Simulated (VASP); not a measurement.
Runs of VASP 6.6.1 on BN. Symmetry: P6_3/mmc, No. 194, hexagonal system. The conventional cell has a = 2.491 Å, b = 2.491 Å, c = 4.001 Å, α = 90.00°, β = 90.00°, γ = 120.00°. B (site symmetry -3m) has 6 N at 1.75 Å and 2 B at 2.00 Å within 2.3 Å. Within 2.3 Å of N (site symmetry -6m2) lie 6 B at 1.75 Å. 

```tsv
task	level	potentials or basis	k mesh	cutoff (eV)	GW scheme	GW iterations	cutoff of the response function	frequency points	empty bands	gap on the mesh (eV)	pressure (GPa)
single point	r2SCAN	VASP PAW PBE potentials, release 64 (B, N)	9 × 9 × 4	660	-	-	-	-	-	1.85	(b)
single point	PBE	VASP PAW PBE potentials, release 64 (B, N)	9 × 9 × 4	600	-	-	-	-	-	(a)	4.3
single point	PBE	VASP PAW PBE potentials, release 64 (B, N)	12 × 12 × 6	600	-	-	-	-	-	1.58	4.3
single point	PBE	VASP PAW PBE potentials, release 64 (B, N)	12 × 12 × 8	600	-	-	-	-	-	1.58	4.3
single point	HSE06	VASP PAW PBE potentials, release 64 (B, N)	6 × 6 × 4	520	-	-	-	-	-	2.60	-7.7
single point	PBE	VASP PAW PBE potentials, release 64 (B, N)	18 × 18 × 10	600	-	-	-	-	-	1.58	4.3
single point	r2SCAN	VASP PAW PBE potentials, release 64 (B, N)	6 × 6 × 2	660	-	-	-	-	-	1.79	0.8
```

Alike in all rows: no spin polarisation; cell a = 2.491, b = 2.491, c = 4.001 Å, angles 90.0, 90.0, 120.0°, 4 atoms; smearing gaussian 0.01 eV.

**Question.** Estimate the missing entries.

**Answer.** (a) 1.61; (b) 0.4.

Caveats: some runs use coarse meshes; the PAW data sets were made with another functional, which shifts forces and pressure a little (some runs).

A k mesh can miss the band edges.

Wall-clock times with 4 atoms in the input: PBE single point (4 runs), 5.9 to 31 s each; r2SCAN single point (2 runs), 19 to 34 s each; HSE06 single point, 5.7 min. They ran on one MPI rank of Intel Xeon 6975P-C (Granite Rapids). Launch command: `mpirun -np 1 vasp_std > vasp.out`. Each time covers all that its run computed. The hosts were shared, so the times are rough.
